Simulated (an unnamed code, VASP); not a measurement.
This is a calculation of FeNi2 for the unnamed code.

The input input.yaml:

```yaml
crystal:
  lattice:
    - [0.0, 3.2082218933, 3.2082218933]
    - [3.2082218933, 0.0, 3.2082218933]
    - [3.2082218933, 3.2082218933, 0.0]
  atoms:
    - { symbol: Ni, position: [0.625, 0.625, 0.625], spin: 1.0 }
    - { symbol: Ni, position: [0.125, 0.625, 0.625], spin: 1.0 }
    - { symbol: Ni, position: [0.625, 0.125, 0.625], spin: 1.0 }
    - { symbol: Ni, position: [0.625, 0.625, 0.125], spin: 1.0 }
    - { symbol: Fe, position: [0.0, 0.0, 0.0], spin: 3.0 }
    - { symbol: Fe, position: [0.25, 0.25, 0.25], spin: 3.0 }
hamiltonian:
  xc: pbe
  pseudopotentials: { kind: paw }
magnetization:
  spin_polarized: true
kpoints:
  mp_grid: { grid: [7, 7, 7] }
scf:
  occupations: { method: fermi_dirac, width: 0.05 }
output:
  forces: true
  stress: true
  eigenvalues: true
```

Potentials or basis: unnamed-code PAW.

Launch:

```sh
$ dft run input.yaml --threads 2 --pin off --max-ram 5120MiB --backend cpu --events-out ev --progress --plain --runs-dir out
```

Q: Translate it to VASP 6.6.1. Potentials there: VASP PAW PBE potentials, release 64 (Ni_sv_GW, Fe_sv).

A: As run (the cutoff follows the program's own potentials):

INCAR

```
ALGO = Normal
EDIFF = 1E-6
ENCUT = 690
GGA = PE
GGA_COMPAT = False
ISIF = 2
ISMEAR = -1
ISPIN = 2
LASPH = True
LCHARG = True
LELF = True
LMAXMIX = 4
LORBIT = 11
LREAL = False
LVHAR = True
LWAVE = False
MAGMOM = 1 1 1 1 3 3
NBANDS = 65
NELM = 200
PREC = Accurate
SIGMA = 0.05
```

File KPOINTS:

```
k-points
0
Gamma
  7 7 7
```

File POSCAR:

```
FeNi2
1.0
    0.0000000000      3.2082218933      3.2082218933
    3.2082218933      0.0000000000      3.2082218933
    3.2082218933      3.2082218933      0.0000000000
Ni Fe
4 2
Direct
    0.6250000000      0.6250000000      0.6250000000
    0.1250000000      0.6250000000      0.6250000000
    0.6250000000      0.1250000000      0.6250000000
    0.6250000000      0.6250000000      0.1250000000
    0.0000000000      0.0000000000      0.0000000000
    0.2500000000      0.2500000000      0.2500000000
```

Potentials or basis: VASP PAW PBE potentials, release 64 (Ni_sv_GW, Fe_sv).

Run with:

```sh
$ cat potpaw_PBE.64/Ni_sv_GW/POTCAR potpaw_PBE.64/Fe_sv/POTCAR > POTCAR
$ mpirun -np 1 vasp_std > vasp.out
```

Both were run:

|  | VASP | unnamed code | unnamed code less VASP |
| --- | --- | --- | --- |
| gap on the k mesh at the Fermi level (eV) | none | none | - |
| pressure (GPa) | 11.4 | 12.6 | +1.17 |
| net moment per atom (μB) | 1.30 | 1.30 | 0.000 |
| size of the moment on the site where the two differ most (μB) | 2.77 | 2.87 | +0.100 |

Site moments also hang on the region over which each program counts them. A gap of «none» marks a metal or a gap that the smearing closes.

How long it took:

|  | unnamed code | VASP |
| --- | --- | --- |
| wall time | 23 s | not given |
| run on | 2 threads | 1 core |
| processor | Intel Xeon at 2.5 GHz (Skylake/Cascade Lake) | AMD EPYC 7R13 (Zen 3) |
| launch command | `dft run input.yaml --threads 2 --pin off --max-ram 5120MiB --backend cpu --events-out ev --progress --plain --runs-dir out` | `mpirun -np 1 vasp_std > vasp.out` |

Each run was timed once on a host shared with other jobs, which can slow it. A time includes anything else that the run computed. The unnamed code was a development build. These times show the scale of the cost.
